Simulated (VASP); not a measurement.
# AlN (F-43m) in VASP: further runs

The runs below take AlN through single point, with r2SCAN, r2SCANh.

Everything below comes from runs of VASP 6.6.1. Logs are shortened: lines on timing, memory, paths and dates and some standing lists are left out, and cuts for length are marked.

### Step 1. The cell of the first run

It takes space group F-43m (No. 216, cubic). The conventional cell has a = 4.368 Å, b = 4.368 Å, c = 4.368 Å, α = 90.00°, β = 90.00°, γ = 90.00°. Al (site symmetry -43m) has 4 N at 1.89 Å within 2.5 Å. N (site symmetry -43m) has 4 Al at 1.89 Å within 2.5 Å.

### Step 2. Single point, r2SCAN

The input, POSCAR:

```
AlN
1.0
    3.0886330000      0.0000000000      0.0000000000
    1.5443165000      2.6748346410      0.0000000000
    1.5443165000      0.8916115470      2.5218582842
Al N
1 1
Direct
    0.0000000000      0.0000000000      0.0000000000
    0.7500000000      0.7500000000      0.7500000000
```

The input, INCAR.step1:

```
PREC = Accurate
ENCUT = 660
ISMEAR = 0
SIGMA = 0.01
LREAL = False
LASPH = True
NELM = 120
NBANDS = 11
GGA = PE
ALGO = Normal
EDIFF = 1E-5
LWAVE = True
LCHARG = False
GGA_COMPAT = False
```

The input, INCAR.step2:

```
PREC = Accurate
ENCUT = 660
EDIFF = 1E-6
ISMEAR = 0
SIGMA = 0.01
LREAL = False
LASPH = True
NELM = 120
ALGO = Normal
ISIF = 2
LWAVE = False
LCHARG = True
METAGGA = R2SCAN
LMIXTAU = True
LELF = True
LVHAR = True
NBANDS = 11
ISTART = 1
GGA_COMPAT = False
```

The input, KPOINTS:

```
regular mesh
0
Gamma
  4 4 4
```

Potentials or basis: VASP PAW PBE potentials, release 64 (Al, N).

Launch:

```bash
cat potpaw_PBE.64/Al/POTCAR potpaw_PBE.64/N/POTCAR > POTCAR
cp INCAR.step1 INCAR
mpirun -np 1 vasp_std > vasp.out
cp INCAR.step2 INCAR
mpirun -np 1 vasp_std > vasp.out
```

OUTCAR:

```text
PREC = Accurate
   ENCUT = 660
   EDIFF = 1E-6
   ISMEAR = 0
   LREAL = False
   LASPH = True
   NELM = 120
   ISIF = 2
   METAGGA = R2SCAN
   ISTART = 1

 ion  position               nearest neighbor table
   1  0.000  0.000  0.000-   2 1.89   2 1.89   2 1.89   2 1.89
   2  0.750  0.750  0.750-   1 1.89   1 1.89   1 1.89   1 1.89

  LATTYP: Found a face centered cubic cell.
 ALAT       =     4.3679866778

  Lattice vectors:

 A1 = (   3.0886330000,   0.0000000000,   0.0000000000)
 A2 = (   1.5443165000,   2.6748346410,   0.0000000000)
 A3 = (   1.5443165000,   0.8916115470,   2.5218582842)

Analysis of symmetry for initial positions (statically):
=====================================================================
 Subroutine PRICEL returns:
 Original cell was already a primitive cell.

 Routine SETGRP: Setting up the symmetry group for a
 face centered cubic supercell.

 Subroutine GETGRP returns: Found 24 space group operations
 (whereof 24 operations were pure point group operations)
 out of a pool of 48 trial point group operations.

The static configuration has the point symmetry T_d .

Analysis of symmetry for dynamics (positions and initial velocities):
=====================================================================
 Subroutine PRICEL returns:
 Original cell was already a primitive cell.

 Routine SETGRP: Setting up the symmetry group for a
 face centered cubic supercell.

 Subroutine GETGRP returns: Found 24 space group operations
 (whereof 24 operations were pure point group operations)
 out of a pool of 48 trial point group operations.

The dynamic configuration has the point symmetry T_d .

 Subroutine INISYM returns: Found 24 space group operations
 (whereof 24 operations are pure point group operations),
 and found     1 'primitive' translations

----------------------------------------------------------------------------------------

                                     Primitive cell

  volume of cell :      20.8345

  direct lattice vectors                    reciprocal lattice vectors
     3.088633000  0.000000000  0.000000000     0.323767829 -0.186927443 -0.132177663
     1.544316500  2.674834641  0.000000000     0.000000000  0.373854886 -0.132177663
     1.544316500  0.891611547  2.521858284     0.000000000  0.000000000  0.396532988

  length of vectors
     3.088633000  3.088633000  3.088633000     0.396532988  0.396532988  0.396532988

  position of ions in fractional coordinates (direct lattice)
     0.000000000  0.000000000  0.000000000
     0.750000000  0.750000000  0.750000000

  ion indices of the primitive-cell ions
   primitive index   ion index
                 1           1
                 2           2

----------------------------------------------------------------------------------------

 KPOINTS: regular mesh

Automatic generation of k-mesh.
 Grid dimensions read from file:
 generate k-points for:    4    4    4

 Generating k-lattice:

  Cartesian coordinates                     Fractional coordinates (reciprocal lattice)
     0.080941957 -0.046731861 -0.033044416     0.250000000  0.000000000 -0.000000000
     0.000000000  0.093463722 -0.033044416     0.000000000  0.250000000  0.000000000
     0.000000000  0.000000000  0.099133247     0.000000000  0.000000000  0.250000000

  Length of vectors
     0.099133247  0.099133247  0.099133247

  Shift w.r.t. Gamma in fractional coordinates (k-lattice)
     0.000000000  0.000000000  0.000000000

 Subroutine IBZKPT returns following result:
 ===========================================

 Found      8 irreducible k-points:

 Following reciprocal coordinates:
            Coordinates               Weight
  0.000000  0.000000  0.000000      1.000000
  0.250000  0.000000  0.000000      8.000000
  0.500000  0.000000  0.000000      4.000000
  0.250000  0.250000 -0.000000      6.000000
  0.500000  0.250000 -0.000000     24.000000
 -0.250000  0.250000 -0.000000     12.000000
  0.500000  0.500000 -0.000000      3.000000
 -0.250000  0.500000  0.250000      6.000000
   k-points           NKPTS =      8   k-points in BZ     NKDIM =      8   number of bands    NBANDS=     11
   number of dos      NEDOS =    301   number of ions     NIONS =      2
   total plane-waves  NPLWV =  21952
   dimension x,y,z NGX =    28 NGY =   28 NGZ =   28
   dimension x,y,z NGXF=    56 NGYF=   56 NGZF=   56
   ions per type =               1   1
   NGX,Y,Z   is equivalent  to a cutoff of  15.07, 15.07, 15.07 a.u.
   NGXF,Y,Z  is equivalent  to a cutoff of  30.14, 30.14, 30.14 a.u.
 SYSTEM =  unknown system
   PREC   = accura    normal or accurate (medium, high low for compatibility)
   ISTART =      1    job   : 0-new  1-cont  2-samecut
   ICHARG =      0    charge: 1-file 2-atom 10-const
   ISPIN  =      1    spin polarized calculation?
   LNONCOLLINEAR =      F non collinear calculations
   LSORBIT =      F    spin-orbit coupling
   LASPH  =      T    aspherical Exc in radial PAW
   ENCUT  =  660.0 eV  48.51 Ry    6.96 a.u.   6.47  6.47  6.47*2*pi/ulx,y,z
   NELM   =    120;   NELMIN=  2; NELMDL=  0     # of ELM steps
   EDIFF  = 0.1E-05   stopping-criterion for ELM
   LREAL  =      F    real-space projection
   EDIFFG = 0.1E-04   stopping-criterion for IOM
   NSW    =      0    number of steps for IOM
   IBRION =     -1    ionic relax: 0-MD 1-quasi-New 2-CG
   NFREE  =      0    steps in history (QN), initial steepest desc. (CG)
   ISIF   =      2    stress and relaxation
   ISYM   =      2    0-nonsym 1-usesym 2-fastsym
   POTIM  = 0.5000    time-step for ionic-motion
   TEBEG  =    0.0;   TEEND  =   0.0 temperature during run
   PSTRESS=    0.0 pullay stress
   NELECT =       8.0000    total number of electrons
   NUPDOWN=      -1.0000    fix difference up-down
   EMIN   =  10.00;   EMAX   =-10.00  energy-range for DOS
   EFERMI =   0.00;   METHOD = LEGACY
   ISMEAR =     0;   SIGMA  =   0.01  broadening in eV -4-tet -1-fermi 0-gaus
   EFERMI_NEDOS =   21; number of points for ismear=-14 and -15
   IALGO  =     38    algorithm
   IMIX   =      4    mixing-type and parameters
     AMIX     =   0.40;   BMIX     =  1.00
     AMIX_MAG =   1.60;   BMIX_MAG =  1.00
  volume/ion in A,a.u.               =      10.42        70.30
  Fermi-wavevector in a.u.,A,eV,Ry     =   1.189899  2.248584 19.263947  1.415860
  Thomas-Fermi vector in A             =   2.325996
   LORBIT       =      0    0 simple, 1 ext, 2 COOP (PROOUT), +10 PAW based schemes
   METAGGA = R2SCAN    functional components
   LHFCALC =     F    Hartree Fock is set to
   AEXX    =    0.0000 exact exchange contribution
   IVDW    =     0    specifies the selected vdW correction
   LEPSILON=     F    determine dielectric tensor
   LRPA    =     F    only Hartree local field effects (RPA)
 non-spin polarized calculation
 Gauss-broadening in eV      SIGMA  =   0.01
  energy-cutoff  :      660.00
  volume of cell :       20.83
 maximum number of plane-waves:       821
 NGX is ok and might be reduce to    28

 number of electron       7.9999999 magnetization

 Free energy of the ion-electron system (eV)
  ---------------------------------------------------
  ext. energy  EPLUGINS =         0.00000000
  ---------------------------------------------------
  free energy    TOTEN  =       -19.14663939 eV

  energy without entropy =      -19.14663939  energy(sigma->0) =      -19.14663939

 E-fermi :   5.8685     XC(G=0): -11.4117

 val. band max:        5.7186507428   @ k =   0.0000   0.0000   0.0000
 cond. band min:       9.6302903435   @ k =   0.5000   0.5000  -0.0000
 fundamental gap:      3.9116396007
 Fermi energy:         5.8684975750

 k-point     1 :       0.0000    0.0000    0.0000
  band No.  band energies     occupation
      1     -10.0280      2.00000
      2       5.7186      2.00000
      3       5.7186      2.00000
      4       5.7187      2.00000
      5      10.5999      0.00000
      6      19.2189      0.00000
      7      19.2189      0.00000
      8      19.2189      0.00000
      9      24.2311      0.00000
     10      24.2311      0.00000
     11      25.9408      0.00000

 k-point     2 :       0.2500    0.0000    0.0000
  band No.  band energies     occupation
      1      -9.1788      2.00000
      2       2.4285      2.00000
      3       5.4602      2.00000
      4       5.4602      2.00000
      5      12.9286      0.00000
      6      17.6537      0.00000
      7      18.9105      0.00000
      8      18.9105      0.00000
      9      22.9428      0.00000
     10      22.9428      0.00000
     11      24.0853      0.00000

 k-point     3 :       0.5000    0.0000    0.0000
  band No.  band energies     occupation
      1      -8.0108      2.00000
      2      -0.1891      2.00000
      3       5.2319      2.00000
      4       5.2319      2.00000
      5      13.9138      0.00000
      6      16.5320      0.00000
      7      17.6406      0.00000
      8      17.6406      0.00000
      9      25.0229      0.00000
     10      27.1370      0.00000
     11      27.1370      0.00000

 k-point     4 :       0.2500    0.2500   -0.0000
  band No.  band energies     occupation
      1      -8.9020      2.00000
      2       2.8075      2.00000
      3       4.7227      2.00000
      4       4.7227      2.00000
      5      12.3774      0.00000
      6      16.8706      0.00000
      7      18.0967      0.00000
      8      20.8012      0.00000
      9      20.8012      0.00000
     10      26.2116      0.00000
     11      29.6857      0.00000

 k-point     5 :       0.5000    0.2500   -0.0000
  band No.  band energies     occupation
      1      -7.7398      2.00000
      2       0.9020      2.00000
      3       3.3721      2.00000
      4       4.5044      2.00000
      5      12.2816      0.00000
      6      16.5911      0.00000
      7      18.8848      0.00000
      8      20.0828      0.00000
      9      22.5187      0.00000
     10      27.7537      0.00000
     11      29.9191      0.00000

 k-point     6 :      -0.2500    0.2500   -0.0000
  band No.  band energies     occupation
      1      -8.1302      2.00000
      2       1.3164      2.00000
      3       3.2183      2.00000
      4       5.1903      2.00000
      5      14.3092      0.00000
      6      15.8094      0.00000
      7      18.3922      0.00000
      8      19.0482      0.00000
      9      22.7732      0.00000
     10      25.7122      0.00000
     11      28.9710      0.00000

 k-point     7 :       0.5000    0.5000   -0.0000
  band No.  band energies     occupation
      1      -7.3803      2.00000
      2       0.7591      2.00000
      3       3.9083      2.00000
      4       3.9083      2.00000
      5       9.6303      0.00000
      6      15.1752      0.00000
      7      20.9154      0.00000
      8      22.6584      0.00000
      9      22.6584      0.00000
     10      30.4857      0.00000
     11      31.0678      0.00000

 k-point     8 :      -0.2500    0.5000    0.2500
  band No.  band energies     occupation
      1      -7.3295      2.00000
      2       1.9280      2.00000
      3       2.2165      2.00000
      4       3.0330      2.00000
      5      12.4145      0.00000
      6      18.0616      0.00000
      7      18.5770      0.00000
      8      19.0093      0.00000
      9      24.2069      0.00000
     10      25.7973      0.00000
     11      32.2218      0.00000

------------------------ aborting loop because EDIFF is reached ----------------------------------------

  FORCE on cell =-STRESS in cart. coord.  units (eV):
  Direction    XX          YY          ZZ          XY          YZ          ZX
  --------------------------------------------------------------------------------------
  -------------------------------------------------------------------------------------
  Total       -0.0066905     -0.0066905     -0.0066905     -0.0000000     -0.0000000      0.0000000
  in kB       -0.5145000     -0.5145000     -0.5145000     -0.0000000     -0.0000000      0.0000000
  external PRESSURE =      -0.5145000 kB  Pullay stress =       0.0000000 kB

 VOLUME and BASIS-vectors are now :
 -----------------------------------------------------------------------------
  energy-cutoff  :      660.00
  volume of cell :       20.83
      direct lattice vectors                 reciprocal lattice vectors
     3.088633000  0.000000000  0.000000000     0.323767829 -0.186927443 -0.132177663
     1.544316500  2.674834641  0.000000000     0.000000000  0.373854886 -0.132177663
     1.544316500  0.891611547  2.521858284     0.000000000  0.000000000  0.396532988

 POSITION                                       TOTAL-FORCE (eV/Angst)
 -----------------------------------------------------------------------------------
      0.00000      0.00000      0.00000        -0.000000     -0.000000     -0.000000
      4.63295      2.67483      1.89139         0.000000      0.000000      0.000000
 -----------------------------------------------------------------------------------
    total drift:                               -0.000000     -0.000000     -0.000000

  FREE ENERGIE OF THE ION-ELECTRON SYSTEM (eV)
  ---------------------------------------------------
  free  energy   TOTEN  =       -19.1466393855 eV

  energy  without entropy=      -19.1466393855  energy(sigma->0) =      -19.14663939
```

It took 22 s on 1 thread of Intel Xeon (Emerald Rapids), shared host; peak memory 0.15 GiB.

Results:

```
Free energy            : -19.1466 eV
Pressure               : -0.1 GPa
Band gap on the k mesh : 3.91 eV (least direct gap 4.88 eV)
```

Levels at points of the mesh, in eV from the valence-band top:
```tsv
k point	band 2	band 3	band 4	band 5	band 6	band 7
(0.00, 0.00, 0.00)	0.00	0.00	0.00	4.88	13.50	13.50
(0.50, 0.00, 0.00)	-5.91	-0.49	-0.49	8.20	10.81	11.92
(0.50, 0.50, 0.00)	-4.96	-1.81	-1.81	3.91	9.46	15.20
```

Caveat: the k points lie up to 0.62 Å⁻¹ apart; the PAW data sets were made with another functional, which shifts forces and pressure a little.

(Continued in part 2 of 2.)
